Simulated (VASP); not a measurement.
Runs of VASP 6.6.1 on Cl. The structure is that of space group Fd-3m (No. 227), or close to it. The cells are those of the table. 

```csv
task,cell,cutoff (eV),smearing,gap on the mesh (eV),pressure (GPa)
electric field gradients,"a = 4.499 Å, angles 60.0°, 2 atoms",520,fermi-dirac 0.08 eV,none,1.0
electric field gradients,"a = 4.576 Å, angles 60.0°, 2 atoms",520,fermi-dirac 0.08 eV,none,0.0
electric field gradients,"a = 4.614 Å, angles 60.0°, 2 atoms",520,fermi-dirac 0.08 eV,none,(a)
electric field gradients,"a = 4.538 Å, angles 60.0°, 2 atoms",520,fermi-dirac 0.08 eV,none,0.4
single point,"a = 4.538 Å, angles 60.0°, 2 atoms",520,methfessel-paxton 0.001 eV,none,0.2
single point,"a = 4.576 Å, angles 60.0°, 2 atoms",520,fermi-dirac 0.08 eV,none,0.0
relaxation of cell and atoms,"relaxed from a = 3.157 Å, angles 60.0°, 2 atoms",600,fermi-dirac 0.08 eV,none,0.0
single point,"a = 4.538 Å, angles 60.0°, 2 atoms",520,fermi-dirac 0.08 eV,none,0.4
```

Alike in all rows: level PBE; potentials or basis VASP PAW PBE potentials, release 64 (Cl); no spin polarisation; k mesh 14 × 14 × 14.

Fill in the values left out.

(a) -0.5.

A gap of «none» marks levels without a gap at the run's occupations.

Timing: 8 timed runs behind this (inputs of 2 atoms) took 57 s to 3.5 min of wall time each (median 62 s), on one MPI rank of Intel Xeon Platinum 8259CL (Skylake/Cascade Lake). Of these: PBE single point (3 runs), 57 to 63 s each; PBE cell relaxation, 3.5 min. Launch command: `mpirun -np 1 vasp_std > vasp.out`. This isn't a like-for-like benchmark. The hosts were shared, so the times are rough.
